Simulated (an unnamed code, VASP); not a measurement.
**One calculation of NiO, two programs**

```xyz
4
Lattice="4.1169 2.0585 2.0585 2.0585 4.1169 2.0585 2.0585 2.0585 4.1169" Properties=species:S:1:pos:R:3 pbc="T T T"
Ni    0.0000    0.0000    0.0000
Ni    4.1169    4.1169    4.1169
O     2.0585    2.0585    2.0585
O     6.1754    6.1754    6.1754
```

Alike in both runs: task single point; functional PBE; k mesh 7 × 7 × 7; collinear spin; Hubbard terms Ni d U = 5.37 eV.

|  | VASP | unnamed code |
| --- | --- | --- |
| version | VASP 6.6.1 | unnamed code |
| potentials or method | VASP PAW PBE potentials, release 64 (Ni, O) | PAW plane waves |
| plane-wave cutoff (eV) | 600 | 420 |
| occupations | fermi-dirac, width 0.1 eV | fermi-dirac |
| valence electrons in the cell | 32 | 48 |

```tsv
	VASP	unnamed code	unnamed code less VASP
pressure (GPa)	12.8	23.9	+11.12
net moment per atom (μB)	1.00	1.00	0.000
size of the moment on the site where the two differ most (μB)	1.79	1.69	-0.098
```

Site moments also hang on the region over which each program counts them. The programs project onto different local orbitals, so the same U acts differently, and such runs can settle in different states. VASP's potentials hold 32 valence electrons a cell and the unnamed code's 48, so a difference there can come from the potentials and not from the codes. The unnamed code's warnings: stability check not made.
